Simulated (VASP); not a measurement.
Runs of VASP 6.6.1 on LiH. The structure is cubic, space group Fm-3m (No. 225). The conventional cell has a = 3.997 Å, b = 3.997 Å, c = 3.997 Å, α = 90.00°, β = 90.00°, γ = 90.00°. Within 2.6 Å of Li (site symmetry m-3m) lie 6 H at 2.00 Å. Within 2.6 Å of H (site symmetry m-3m) lie 6 Li at 2.00 Å. 

```tsv
level	k mesh	grid for exact exchange (PRECFOCK)	share of exact exchange	screening parameter	gap on the mesh (eV)
PBE	8 × 8 × 8	-	-	-	2.97
HSE06	8 × 8 × 8	Normal	0.25	0.2079 1/Å	3.96
PBE0	8 × 8 × 8	Normal	0.25	-	4.67
PBE	10 × 10 × 10	-	-	-	2.97
r2SCAN	8 × 8 × 8	-	-	-	(a)
```

Alike in all rows: task single point; potentials or basis VASP PAW PBE potentials, release 64 (Li_sv, H); no spin polarisation; cell as given; cutoff (eV) 520; smearing gaussian 0.01 eV.

**Question.** Estimate the missing entries.

**Answer.** (a) 3.58.

A k mesh can miss the band edges.

Cost: 5 timed runs behind this (inputs of 2 atoms) took 2.6 s to 2.8 min of wall time each (median 12 s), on one MPI rank of Intel Xeon Platinum 8488C (Sapphire Rapids). The hosts were shared, so the times are rough.
